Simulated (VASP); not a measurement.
# W2Cl (P6/mmm) in VASP: single point with PBE

Aim: the single point of W2Cl with PBE.

Everything below comes from runs of VASP 6.6.1. Logs are shortened: lines on timing, memory, paths and dates and some standing lists are left out, and cuts for length are marked.

## 1. The cell of the first run

The structure is hexagonal, space group P6/mmm (No. 191). The conventional cell has a = 3.879 Å, b = 3.879 Å, c = 4.515 Å, α = 90.00°, β = 90.00°, γ = 120.00°. W (site symmetry -6m2) has 3 W at 2.24 Å within 3.0 Å. Cl (site symmetry 6/mmm) has 12 W at 3.18 Å and 6 Cl at 3.88 Å within 4.2 Å.

The cell was generated, and may not be a known phase.

## 2. Single point, PBE, collinear spin, zero start

Contents of INCAR:

```
ALGO = Normal
EDIFF = 1E-6
ENCUT = 500
GGA = PE
GGA_COMPAT = False
ISIF = 2
ISMEAR = 0
ISPIN = 2
LASPH = True
LCHARG = True
LELF = True
LMAXMIX = 4
LORBIT = 11
LREAL = False
LVHAR = True
LWAVE = False
MAGMOM = 0 0 0
NBANDS = 28
NELM = 200
PREC = Accurate
SIGMA = 0.1
```

Contents of KPOINTS:

```
k-points
0
Gamma
  6 6 4
```

Contents of POSCAR:

```
W2Cl
1.0
    3.8786163200      0.0000000000      0.0000000000
   -1.9393081600      3.3589802700      0.0000000000
    0.0000000000      0.0000000000      4.5151919900
W Cl
2 1
Direct
    0.3333333300      0.6666666700      0.5000000000
    0.6666666700      0.3333333300      0.5000000000
    0.0000000000      0.0000000000      0.0000000000
```

Potentials or basis: VASP PAW PBE potentials, release 64 (W_sv, Cl).

Command:

```console
$ cat potpaw_PBE.64/W_sv/POTCAR potpaw_PBE.64/Cl/POTCAR > POTCAR
$ mpirun -np 1 vasp_std > vasp.out
```

OUTCAR:

```text
EDIFF = 1E-6
   ENCUT = 500
   GGA = PE
   ISIF = 2
   ISMEAR = 0
   ISPIN = 2
   LASPH = True
   LORBIT = 11
   LREAL = False
   NELM = 200
   PREC = Accurate

 ion  position               nearest neighbor table
   1  0.333  0.667  0.500-   2 2.24   2 2.24   2 2.24
   2  0.667  0.333  0.500-   1 2.24   1 2.24   1 2.24
   3  0.000  0.000  0.000-

  LATTYP: Found a hexagonal cell.
 ALAT       =     3.8786163200
 C/A-ratio  =     1.1641244241

  Lattice vectors:

 A1 = (   3.8786163200,   0.0000000000,   0.0000000000)
 A2 = (  -1.9393081600,   3.3589802700,   0.0000000000)
 A3 = (   0.0000000000,   0.0000000000,   4.5151919900)

Analysis of symmetry for initial positions (statically):
=====================================================================
 Subroutine PRICEL returns:
 Original cell was already a primitive cell.

 Routine SETGRP: Setting up the symmetry group for a
 hexagonal supercell.

 Subroutine GETGRP returns: Found 24 space group operations
 (whereof 24 operations were pure point group operations)
 out of a pool of 24 trial point group operations.

The static configuration has the point symmetry D_6h.

Analysis of symmetry for dynamics (positions and initial velocities):
=====================================================================
 Subroutine PRICEL returns:
 Original cell was already a primitive cell.

 Routine SETGRP: Setting up the symmetry group for a
 hexagonal supercell.

 Subroutine GETGRP returns: Found 24 space group operations
 (whereof 24 operations were pure point group operations)
 out of a pool of 24 trial point group operations.

The dynamic configuration has the point symmetry D_6h.

Analysis of structural, dynamic, and magnetic symmetry:
=====================================================================
 Subroutine PRICEL returns:
 Original cell was already a primitive cell.

 Routine SETGRP: Setting up the symmetry group for a
 hexagonal supercell.

 Subroutine GETGRP returns: Found 24 space group operations
 (whereof 24 operations were pure point group operations)
 out of a pool of 24 trial point group operations.

The overall configuration has the point symmetry D_6h.

 Subroutine INISYM returns: Found 24 space group operations
 (whereof 24 operations are pure point group operations),
 and found     1 'primitive' translations

----------------------------------------------------------------------------------------

                                     Primitive cell

  volume of cell :      58.8248

  direct lattice vectors                    reciprocal lattice vectors
     3.878616320  0.000000000  0.000000000     0.257823904  0.148854700  0.000000000
    -1.939308160  3.358980270  0.000000000     0.000000000  0.297709400  0.000000000
     0.000000000  0.000000000  4.515191990     0.000000000  0.000000000  0.221474525

  length of vectors
     3.878616320  3.878616325  4.515191990     0.297709400  0.297709400  0.221474525

  position of ions in fractional coordinates (direct lattice)
     0.333333330  0.666666670  0.500000000
     0.666666670  0.333333330  0.500000000
     0.000000000  0.000000000  0.000000000

  ion indices of the primitive-cell ions
   primitive index   ion index
                 1           1
                 2           2
                 3           3

----------------------------------------------------------------------------------------

 KPOINTS: k-points

Automatic generation of k-mesh.
 Grid dimensions read from file:
 generate k-points for:    6    6    4

 Generating k-lattice:

  Cartesian coordinates                     Fractional coordinates (reciprocal lattice)
     0.042970651  0.024809117  0.000000000     0.166666667  0.000000000  0.000000000
     0.000000000  0.049618233  0.000000000     0.000000000  0.166666667  0.000000000
     0.000000000  0.000000000  0.055368631     0.000000000  0.000000000  0.250000000

  Length of vectors
     0.049618233  0.049618233  0.055368631

  Shift w.r.t. Gamma in fractional coordinates (k-lattice)
     0.000000000  0.000000000  0.000000000

 Subroutine IBZKPT returns following result:
 ===========================================

 Found     21 irreducible k-points:

 Following reciprocal coordinates:
            Coordinates               Weight
  0.000000  0.000000  0.000000      1.000000
  0.166667  0.000000  0.000000      6.000000
  0.333333  0.000000  0.000000      6.000000
  0.500000  0.000000  0.000000      3.000000
  0.166667  0.166667  0.000000      6.000000
  0.333333  0.166667  0.000000     12.000000
[... 13 lines left out ...]
  0.333333  0.166667  0.500000     12.000000
  0.333333  0.333333  0.500000      2.000000
   k-points           NKPTS =     21   k-points in BZ     NKDIM =     21   number of bands    NBANDS=     28
   number of dos      NEDOS =    301   number of ions     NIONS =      3
   total plane-waves  NPLWV =  28224
   dimension x,y,z NGX =    28 NGY =   28 NGZ =   36
   dimension x,y,z NGXF=    56 NGYF=   56 NGZF=   72
   ions per type =               2   1
   NGX,Y,Z   is equivalent  to a cutoff of  12.00, 12.00, 13.25 a.u.
   NGXF,Y,Z  is equivalent  to a cutoff of  24.00, 24.00, 26.51 a.u.
 SYSTEM =  unknown system
   PREC   = accura    normal or accurate (medium, high low for compatibility)
   ISTART =      0    job   : 0-new  1-cont  2-samecut
   ICHARG =      2    charge: 1-file 2-atom 10-const
   ISPIN  =      2    spin polarized calculation?
   LNONCOLLINEAR =      F non collinear calculations
   LSORBIT =      F    spin-orbit coupling
   LASPH  =      T    aspherical Exc in radial PAW
   ENCUT  =  500.0 eV  36.75 Ry    6.06 a.u.   7.07  7.07  8.23*2*pi/ulx,y,z
   NELM   =    200;   NELMIN=  2; NELMDL= -5     # of ELM steps
   EDIFF  = 0.1E-05   stopping-criterion for ELM
   LREAL  =      F    real-space projection
   EDIFFG = 0.1E-04   stopping-criterion for IOM
   NSW    =      0    number of steps for IOM
   IBRION =     -1    ionic relax: 0-MD 1-quasi-New 2-CG
   NFREE  =      0    steps in history (QN), initial steepest desc. (CG)
   ISIF   =      2    stress and relaxation
   ISYM   =      2    0-nonsym 1-usesym 2-fastsym
   POTIM  = 0.5000    time-step for ionic-motion
   TEBEG  =    0.0;   TEEND  =   0.0 temperature during run
   PSTRESS=    0.0 pullay stress
   NELECT =      35.0000    total number of electrons
   NUPDOWN=      -1.0000    fix difference up-down
   EMIN   =  10.00;   EMAX   =-10.00  energy-range for DOS
   EFERMI =   0.00;   METHOD = LEGACY
   ISMEAR =     0;   SIGMA  =   0.10  broadening in eV -4-tet -1-fermi 0-gaus
   EFERMI_NEDOS =   21; number of points for ismear=-14 and -15
   IALGO  =     38    algorithm
   IMIX   =      4    mixing-type and parameters
     AMIX     =   0.40;   BMIX     =  1.00
     AMIX_MAG =   1.60;   BMIX_MAG =  1.00
  volume/ion in A,a.u.               =      19.61       132.32
  Fermi-wavevector in a.u.,A,eV,Ry     =   1.376926  2.602013 25.795638  1.895926
  Thomas-Fermi vector in A             =   2.502126
   LORBIT       =     11    0 simple, 1 ext, 2 COOP (PROOUT), +10 PAW based schemes
   GGA     = PE    functional components
   LHFCALC =     F    Hartree Fock is set to
   AEXX    =    0.0000 exact exchange contribution
   IVDW    =     0    specifies the selected vdW correction
   LEPSILON=     F    determine dielectric tensor
   LRPA    =     F    only Hartree local field effects (RPA)
 spin polarized calculation
 Gauss-broadening in eV      SIGMA  =   0.10
  energy-cutoff  :      500.00
  volume of cell :       58.82
 maximum number of plane-waves:      1515
   NGX = 15   NGY = 15   NGZ = 17

 number of electron      35.0000003 magnetization       0.0000078

 number of electron      35.0000003 magnetization      -0.0000002

 Free energy of the ion-electron system (eV)
  ---------------------------------------------------
  ext. energy  EPLUGINS =         0.00000000
  ---------------------------------------------------
  free energy    TOTEN  =       -20.55372437 eV

  energy without entropy =      -20.54454050  energy(sigma->0) =      -20.54913243

 E-fermi :   7.3477     XC(G=0): -11.2369

 val. band max:        7.3174347033   @ k =   0.5000   0.0000   0.0000
 cond. band min:       7.4062864578   @ k =   0.3333   0.3333   0.5000
 fundamental gap:      0.0888517545
 Fermi energy:         7.3476761126

 spin component 1

 k-point     1 :       0.0000    0.0000    0.0000
  band No.  band energies     occupation
      1     -66.3584      1.00000
      2     -65.5011      1.00000
      3     -31.8989      1.00000
      4     -31.8989      1.00000
      5     -30.7943      1.00000
      6     -29.8741      1.00000
[... 20 lines left out ...]
     27      14.6299      0.00000
     28      20.2348      0.00000
[... 590 lines left out ...]
 k-point    21 :       0.3333    0.3333    0.5000
  band No.  band energies     occupation
      1     -65.9398      1.00000
      2     -65.9398      1.00000
      3     -32.2782      1.00000
      4     -30.4566      1.00000
      5     -30.4566      1.00000
      6     -30.3474      1.00000
[... 20 lines left out ...]
     27      17.3209      0.00000
     28      17.9012      0.00000
 Fermi energy:         7.3476761126

 spin component 2

 k-point     1 :       0.0000    0.0000    0.0000
  band No.  band energies     occupation
      1     -66.3584      1.00000
      2     -65.5011      1.00000
      3     -31.8989      1.00000
      4     -31.8989      1.00000
      5     -30.7943      1.00000
      6     -29.8741      1.00000
[... 20 lines left out ...]
     27      14.6299      0.00000
     28      20.2348      0.00000
[... 590 lines left out ...]
 k-point    21 :       0.3333    0.3333    0.5000
  band No.  band energies     occupation
      1     -65.9398      1.00000
      2     -65.9398      1.00000
      3     -32.2781      1.00000
      4     -30.4566      1.00000
      5     -30.4566      1.00000
      6     -30.3474      1.00000
[... 20 lines left out ...]
     27      17.3209      0.00000
     28      17.9012      0.00000

------------------------ aborting loop because EDIFF is reached ----------------------------------------

  FORCE on cell =-STRESS in cart. coord.  units (eV):
  Direction    XX          YY          ZZ          XY          YZ          ZX
  --------------------------------------------------------------------------------------
  -------------------------------------------------------------------------------------
  Total       15.0100741     15.0100742      1.9666808      0.0000000      0.0000000      0.0000000
  in kB      408.8207441    408.8207454     53.5653512      0.0000000      0.0000000      0.0000000
  external PRESSURE =     290.4022802 kB  Pullay stress =       0.0000000 kB

 VOLUME and BASIS-vectors are now :
 -----------------------------------------------------------------------------
  energy-cutoff  :      500.00
  volume of cell :       58.82
      direct lattice vectors                 reciprocal lattice vectors
     3.878616320  0.000000000  0.000000000     0.257823904  0.148854700  0.000000000
    -1.939308160  3.358980270  0.000000000     0.000000000  0.297709400  0.000000000
     0.000000000  0.000000000  4.515191990     0.000000000  0.000000000  0.221474525

 POSITION                                       TOTAL-FORCE (eV/Angst)
 -----------------------------------------------------------------------------------
     -0.00000      2.23932      2.25760        -0.000000      0.000000     -0.000000
      1.93931      1.11966      2.25760         0.000000      0.000000      0.000000
      0.00000      0.00000      0.00000         0.000000      0.000000     -0.000000
 -----------------------------------------------------------------------------------
    total drift:                                0.000000      0.000000      0.000000

  FREE ENERGIE OF THE ION-ELECTRON SYSTEM (eV)
  ---------------------------------------------------
  free  energy   TOTEN  =       -20.5537243676 eV

  energy  without entropy=      -20.5445404986  energy(sigma->0) =      -20.54913243

 total charge

# of ion       s       p       d       tot
------------------------------------------
    1        2.488   6.140   4.057  12.686
    2        2.488   6.140   4.057  12.686
    3        1.640   3.346   0.000   4.986
--------------------------------------------------
tot          6.617  15.626   8.115  30.358

 magnetization (x)

# of ion       s       p       d       tot
------------------------------------------
    1       -0.000   0.000   0.000   0.000
    2       -0.000   0.000   0.000   0.000
    3       -0.000  -0.000   0.000  -0.000
--------------------------------------------------
tot         -0.000  -0.000   0.000  -0.000
```

It took 52 s on 1 thread of Intel Xeon (Emerald Rapids), shared host; peak memory 0.22 GiB.

Results:

| Item | Value |
| --- | --- |
| Free energy | -20.5537 eV |
| Pressure | 29.0 GPa |
| Net moment | 0.00 μB per cell |
| Valence electrons inside the program's atomic spheres | W 12.69; Cl 4.99 |

Stress tensor (GPa, compression positive):
```
40.88  0.00  0.00
 0.00 40.88  0.00
 0.00  0.00  5.36
```

Levels at points of the mesh, in eV from the Fermi level:
Spin up:
| k point | band 15 | band 16 | band 17 | band 18 | band 19 | band 20 | band 21 | band 22 |
| --- | --- | --- | --- | --- | --- | --- | --- | --- |
| (0.00, 0.00, 0.00) | -2.04 | -2.04 | 0.10 | 0.10 | 0.92 | 0.92 | 2.51 | 2.58 |
| (0.50, 0.00, 0.00) | -2.69 | -1.64 | -0.32 | -0.03 | 0.70 | 1.26 | 1.50 | 4.96 |
| (0.00, 0.00, 0.50) | -2.31 | -0.67 | -0.67 | 0.81 | 0.98 | 0.98 | 1.66 | 3.28 |
| (0.50, 0.00, 0.50) | -2.27 | -1.94 | -1.34 | -0.48 | 1.48 | 2.14 | 3.27 | 4.68 |
Spin down:
```
           k point  band 15  band 16  band 17  band 18  band 19  band 20  band 21  band 22
(0.00, 0.00, 0.00)    -2.04    -2.04     0.10     0.10     0.92     0.92     2.51     2.58
(0.50, 0.00, 0.00)    -2.69    -1.64    -0.32    -0.03     0.70     1.26     1.50     4.96
(0.00, 0.00, 0.50)    -2.31    -0.67    -0.67     0.81     0.98     0.98     1.66     3.28
(0.50, 0.00, 0.50)    -2.27    -1.94    -1.34    -0.48     1.48     2.14     3.27     4.68
```

Caveat: the stress differs along the axes, from 5 to 41 GPa; no moment was typed at the start, so none could form; spin-orbit coupling is left out, which moves the levels of the heavy elements.
